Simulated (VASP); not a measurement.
Here is a VASP 6.6.1 calculation.

The input INCAR:

```
SYSTEM = Mg2NCl
ALGO = Normal ; EDIFF = 1E-6
ENCUT = 520 ; GGA = PS
ISIF = 2 ; ISMEAR = 0
LASPH = .TRUE. ; LCHARG = .TRUE.
LELF = .TRUE. ; LREAL = .FALSE.
LVHAR = .TRUE. ; LWAVE = .FALSE.
NBANDS = 16 ; NELM = 100
PREC = Accurate ; SIGMA = 0.05
```

The input KPOINTS:

```
k-points
0
G
  9 9 9
  0 0 0
```

Contents of POSCAR:

```
Mg2NCl
1.0
    1.5278132868      0.8820834124      6.4832151600
   -1.5278132868      0.8820834124      6.4832151600
    0.0000000000     -1.7641668248      6.4832151600
Mg N Cl
2 1 1
Direct
    0.2228150000      0.2228150000      0.2228150000
    0.7771850000      0.7771850000      0.7771850000
    0.5000000000      0.5000000000      0.5000000000
    0.0000000000      0.0000000000      0.0000000000
```

Potentials or basis: VASP PAW PBE potentials, release 64 (Mg, N, Cl).

Command:

```sh
$ cat potpaw_PBE.64/Mg/POTCAR potpaw_PBE.64/N/POTCAR potpaw_PBE.64/Cl/POTCAR > POTCAR
$ mpirun -np 1 vasp_std > vasp.out
```

Q: Estimate the pressure.

A: 9.2 GPa.

Q: What does it give for the band gap on the k mesh?

A: 0.92 eV.

Stress tensor (GPa, compression positive):
```
 20.74   0.00   0.00
  0.00  20.74   0.00
  0.00   0.00 -13.99
```

Caveat: the cell differs from its parent crystal (strain -0.080 along x and y, +0.080 along z); the stress differs along the axes, from -14 to 21 GPa; the PAW data sets were made with another functional, which shifts forces and pressure a little. A k mesh can miss the band edges.

The PBEsol single point behind this (4 atoms in its input) took 3.6 min of wall time on one MPI rank of Intel Xeon 8481C. The host was shared with other jobs, which can slow a run.
